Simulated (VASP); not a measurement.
Runs of VASP 6.6.1 on BiTe. The structure is that of space group R-3m (No. 166), or close to it. The cells are those of the table. 

```csv
level,cell,k mesh,cutoff (eV),smearing,grid for exact exchange (PRECFOCK),share of exact exchange,screening parameter,gap on the mesh (eV),pressure (GPa)
PBE,"a = 4.339 Å, angles 67.9°, 2 atoms",7 × 7 × 7,500,gaussian 0.018 eV,-,-,-,none,0.1
PBE-based screened hybrid with 50 % exact exchange,"a = 4.339 Å, angles 67.9°, 2 atoms",4 × 4 × 4,520,fermi-dirac 0.05 eV,Normal,0.5,0.20787 1/Å,none,(a)
PBEsol,"a = 4.412 Å, angles 69.6°, 2 atoms",7 × 7 × 7,500,fermi-dirac 0.05 eV,-,-,-,none,-5.5
PBEsol,"a = 4.339 Å, angles 67.9°, 2 atoms",6 × 6 × 6,500,fermi-dirac 0.05 eV,-,-,-,none,-2.6
PBE,"a = 4.339 Å, angles 67.9°, 2 atoms",7 × 7 × 7,500,gaussian 0.014 eV,-,-,-,none,0.1
BLYP+D4,"a = 4.325 Å, angles 67.9°, 2 atoms",7 × 7 × 7,500,fermi-dirac 0.05 eV,-,-,-,none,0.1
```

Alike in all rows: task single point; potentials or basis VASP PAW PBE potentials, release 64 (Bi_d, Te); no spin polarisation.

Problem. Fill in the values left out.

Solution. (a) -4.0.

Caveats: some runs use coarse meshes; spin-orbit coupling is left out, which moves the levels of the heavy elements; an odd number of electrons without spin polarisation forces a metal; a magnetic or distorted state may lie lower; the PAW data sets were made with another functional, which shifts forces and pressure a little (at least some runs); the cell stands under tension (at least some runs).

A k mesh can miss the band edges, and the runs leave out spin-orbit coupling on Bi, Te.

A gap of «none» marks levels without a gap at the run's occupations.

Time and hardware: 6 timed runs behind this (inputs of 2 atoms) took 18 s to 33 min of wall time each (median 26 s), on one MPI rank of Intel Xeon 8481C or Intel Xeon Platinum 8259CL (Skylake/Cascade Lake). For example: PBEsol single point (2 runs), 18 to 26 s each; PBE single point (2 runs), 22 to 26 s each; BLYP+D4 single point, 41 s. Launch command: `mpirun -np 1 vasp_std > vasp.out`. This isn't a like-for-like benchmark. The hosts were shared, so the times are rough.
